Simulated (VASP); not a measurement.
Write the native input for VASP 6.6.1 that does the following.

```yaml
Task: single point
Functional: PBE
Potentials_or_basis: VASP PAW PBE potentials, release 64 (Mn_pv, O)
Cutoff: 600 eV
k_mesh: 9 × 9 × 9
Occupations: gaussian, width 0.0926 eV
Spin: collinear spin, ferromagnetic start
Starting_moments: "[5.0, 0.0] μB"
Hubbard_terms: Mn d U = 4.49 eV
Dipole_correction: no
Further_INCAR_settings: ALGO = Normal; EDIFF = 1e-06; NBANDS = 20
```

The structure of MnO lies in POSCAR:

```
MnO
1.0
    0.0000000000      2.2307807200      2.2307807200
    2.2307807200      0.0000000000      2.2307807200
    2.2307807200      2.2307807200      0.0000000000
Mn O
1 1
Direct
    0.0000000000      0.0000000000      0.0000000000
    0.5000000000      0.5000000000      0.5000000000
```

These files were run (other wordings do the same):

INCAR

```
  ALGO = Normal
  EDIFF = 1E-6
  ENCUT = 600
  GGA = PE
  GGA_COMPAT = F
  ISIF = 2
  ISMEAR = 0
  ISPIN = 2
  LASPH = T
  LCHARG = F
  LDAU = T
  LDAUJ = 0 0
  LDAUL = 2 -1
  LDAUPRINT = 1
  LDAUTYPE = 2
  LDAUU = 4.49 0
  LMAXMIX = 4
  LORBIT = 11
  LREAL = F
  LWAVE = F
  MAGMOM = 5 0
  NBANDS = 20
  NELM = 200
  PREC = Accurate
  SIGMA = 0.0926
```

KPOINTS

```
k-points
0
Gamma
  9 9 9
```

Potentials or basis: VASP PAW PBE potentials, release 64 (Mn_pv, O).

Command:

```console
$ cat potpaw_PBE.64/Mn_pv/POTCAR potpaw_PBE.64/O/POTCAR > POTCAR
$ mpirun -np 1 vasp_std > vasp.out
```

It gave:

| Item | Value |
| --- | --- |
| Pressure | 6.0 GPa |
| Band gap on the k mesh | 0.37 eV (least direct gap 2.62 eV) |
| Net moment | 5.00 μB per cell |
| Site moments | Mn +4.64; O +0.14 μB |
| Valence electrons inside the program's atomic spheres | Mn 11.34; O 5.01 |

Caveat: the cell stands under pressure; an odd mesh through Γ misses points on the zone boundary, where band edges can lie; a cell with one magnetic atom can't hold antiferromagnetic order, which such compounds often take.

Run time: 90 s on 1 thread of Intel(R) Xeon(R) Processor (Emerald Rapids), on a shared host, peak memory 0.19 GiB.
